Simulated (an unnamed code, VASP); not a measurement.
## Two plane-wave programs on Mg3Cd5O8

```
CELL_PARAMETERS angstrom
-4.52283 4.52283 0.00000
-4.52283 0.00000 4.52283
0.02232 4.54515 4.54515
ATOMIC_POSITIONS crystal
Mg 0.00000 0.00000 0.00000
Mg 0.50000 0.00000 0.00000
Mg 0.00000 0.50000 0.00000
Cd 0.00000 0.00000 0.50000
Cd 0.50000 0.50000 0.00000
Cd 0.50000 0.00000 0.50000
Cd 0.00000 0.50000 0.50000
Cd 0.50000 0.50000 0.50000
O 0.74998 0.74998 0.77103
O 0.22902 0.74998 0.77103
O 0.74998 0.22902 0.77103
O 0.75979 0.75979 0.22063
O 0.24021 0.24021 0.77937
O 0.25002 0.77098 0.22897
O 0.77098 0.25002 0.22897
O 0.25002 0.25002 0.22897
```

Alike in both runs: functional PBEsol; k mesh 4 × 4 × 4; occupations gaussian, width 0.1 eV; no spin polarisation.

The unnamed code relaxed the structure, and its values are those at the end. VASP's run is a single point on that final structure, the one shown.

|  | VASP | unnamed code |
| --- | --- | --- |
| version | VASP 6.6.1 | unnamed code |
| potentials or method | VASP PAW PBE potentials, release 64 (Mg, Cd, O) | scalar-relativistic, plane waves, PAW |
| plane-wave cutoff (eV) | 600 | 420 |
| valence electrons in the cell | 114 | 178 |

|  | VASP | unnamed code | unnamed code less VASP |
| --- | --- | --- | --- |
| gap on the k mesh at the Fermi level (eV) | 0.17 | 0.18 | +0.014 |
| least direct gap on the mesh (eV) | 0.17 | 0.18 | +0.014 |
| pressure (GPa) | 1.0 | 0.1 | -0.84 |
| rms of the force components (eV/Å) | 0.040 | 0.013 | -0.0271 |

VASP's potentials were made for PBE, not for PBEsol. VASP's potentials hold 114 valence electrons a cell and the unnamed code's 178, so a difference there can come from the potentials and not from the codes.

Time and hardware:

|  | unnamed code | VASP |
| --- | --- | --- |
| wall time | 14 s | not given |
| run on | 4 threads | 1 core |
| processor | Intel Xeon 6975P-C (Granite Rapids) | virtual AMD Turin |
| launch command | `dft run input.yaml --threads 4 --pin off --max-ram 10240MiB --backend cpu --events-out ev --progress --plain --runs-dir out` | `mpirun -np 1 vasp_std > vasp.out` |

Each time is that of a single run on a host shared with other jobs, which can slow it. The unnamed code's time covers its whole relaxation, of 5 steps. The unnamed code was a development build.
